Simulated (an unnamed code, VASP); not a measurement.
**One calculation of YMn2, two programs**

```
Mn Y
1.0
     0.00000    3.87626    3.87626
     3.87626    0.00000    3.87626
     3.87626    3.87626    0.00000
Mn Y
4 2
Direct
  0.62500 0.62500 0.62500
  0.12500 0.62500 0.62500
  0.62500 0.62500 0.12500
  0.62500 0.12500 0.62500
  0.00000 0.00000 0.00000
  0.25000 0.25000 0.25000
```

Alike in both runs: task relaxation of cell and atoms; functional PBE; k mesh 4 × 4 × 4; no spin polarisation.

|  | VASP | unnamed code |
| --- | --- | --- |
| version | VASP 6.6.1 | unnamed code |
| potentials or method | VASP PAW PBE potentials, release 64 (Mn_pv, Y_sv), cutoff 600 eV | PAW plane waves |
| occupations | fermi-dirac, width 0.1 eV | fermi-dirac |
| valence electrons in the cell | 74 | 82 |

VASP gave:

| Item | Value |
| --- | --- |
| gap on the k mesh at the Fermi level, each at its own relaxed structure (eV) | none |
| relaxed volume (Å³/atom) | 15.71 |
| relaxed cell length with the largest relative difference (Å) | 5.108 |

Q: Estimate the unnamed code's values.

A: gap on the k mesh at the Fermi level, each at its own relaxed structure (eV): none; relaxed volume (Å³/atom): 15.72; relaxed cell length with the largest relative difference (Å): 5.110.

A gap of «none» marks a metal or a gap that the smearing closes. VASP's potentials hold 74 valence electrons a cell and the unnamed code's 82, so a difference there can come from the potentials and not from the codes.

Noted on VASP's run: the volume moved by over 15 %.

Run times:

- unnamed code: 14 s of wall time on 1 thread of an Intel Xeon Platinum 8488C (Sapphire Rapids), started by `dft run input.yaml --threads 1 --pin off --max-ram 2560MiB --backend cpu --events-out ev --progress --plain --runs-dir out`.

Each run was timed once on a shared host, so it is rough. The unnamed code's time covers its whole relaxation, of 6 steps. The unnamed code was a development build.
